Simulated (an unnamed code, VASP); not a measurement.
**Two plane-wave programs on Hf3N4**

The input POSCAR:

```
Hf3N4
1.0
    1.6923705518      0.9770905937      8.3163191314
   -1.6923705518      0.9770905937      8.3163191314
    0.0000000000     -1.9541811873      8.3163191314
Hf N
3 4
Direct
    0.2222825781      0.2222825781      0.2222825781
    0.7777174219      0.7777174219      0.7777174219
    1.0000000000      0.0000000000      0.0000000000
    0.6216736049      0.6216736049      0.6216736049
    0.8676134491      0.8676134491      0.8676134491
    0.1323865509      0.1323865509      0.1323865509
    0.3783263951      0.3783263951      0.3783263951
```

INCAR.step1

```
PREC = Accurate ; ENCUT = 520
ISMEAR = 0 ; SIGMA = 0.02
LREAL = F ; LASPH = T
NELM = 100 ; NBANDS = 34
GGA = PE ; ALGO = Normal
EDIFF = 1E-4 ; LWAVE = T
LCHARG = F
```

File INCAR.step2:

```
PREC = Accurate ; ENCUT = 520
EDIFF = 1E-6 ; ISMEAR = 0
SIGMA = 0.02 ; LREAL = F
LASPH = T ; NELM = 100
ALGO = Normal ; ISIF = 2
LWAVE = F ; LCHARG = F
METAGGA = R2SCAN ; LMIXTAU = T
NBANDS = 34 ; ISTART = 1
```

KPOINTS

```
regular mesh
0
Gamma
  9 9 9
```

Input for the unnamed code:

```yaml
crystal:
  lattice:
    - [1.6923705518, 0.9770905937, 8.3163191314]
    - [-1.6923705518, 0.9770905937, 8.3163191314]
    - [0.0, -1.9541811873, 8.3163191314]
  atoms:
    - { symbol: Hf, position: [0.2222825781, 0.2222825781, 0.2222825781] }
    - { symbol: Hf, position: [0.7777174219, 0.7777174219, 0.7777174219] }
    - { symbol: Hf, position: [1.0, 0.0, 0.0] }
    - { symbol: "N", position: [0.6216736049, 0.6216736049, 0.6216736049] }
    - { symbol: "N", position: [0.8676134491, 0.8676134491, 0.8676134491] }
    - { symbol: "N", position: [0.1323865509, 0.1323865509, 0.1323865509] }
    - { symbol: "N", position: [0.3783263951, 0.3783263951, 0.3783263951] }
basis:
  ecutwfc: 500
kpoints:
  mp_grid: { grid: [9, 9, 9] }
hamiltonian:
  xc: r2scan
  pseudopotentials: { kind: paw, paw: { folder: soft_1 } }
scf:
  occupations: { method: gaussian, width: 0.02 }
output:
  forces: true
  stress: true
  eigenvalues: true
```

Alike in both runs: task single point; functional r2SCAN; k mesh 9 × 9 × 9; occupations gaussian, width 0.02 eV; no spin polarisation.

|  | VASP | unnamed code |
| --- | --- | --- |
| version | VASP 6.6.1 | unnamed code |
| potentials or method | VASP PAW PBE potentials, release 64 (Hf_pv, N), cutoff 520 eV | scalar-relativistic, plane waves, PAW |
| valence electrons in the cell | 50 | 98 |

```csv
,VASP,unnamed code,unnamed code less VASP
gap on the k mesh at the Fermi level (eV),1.37,1.39,+0.021
least direct gap on the mesh (eV),1.79,1.80,+0.011
pressure (GPa),1.2,3.5,+2.33
"traceless stress, the component that is largest in VASP (GPa)",1.19,0.97,-0.221
rms of the force components (eV/Å),0.108,0.073,-0.0352
```

VASP's potentials were made for PBE, not for r2SCAN. Atom by atom the forces differ by 0.038 eV/Å (rms over components). With one functional, cell and mesh, what is left measures potentials, basis and numerics. VASP's potentials hold 50 valence electrons a cell and the unnamed code's 98, so a difference there can come from the potentials and not from the codes.

Spin-orbit coupling is off throughout.

How long it took:

- unnamed code: 15 s of wall time on 4 threads of an Intel Xeon Platinum 8259CL (Skylake/Cascade Lake), started by `dft run input.yaml --threads 4 --pin off --max-ram 10240MiB --backend cpu --events-out ev --progress --plain --runs-dir out`.

Each time is that of a single run on a host shared with other jobs, which can slow it. A run may also have computed things that aren't shown. The unnamed code was a development build.
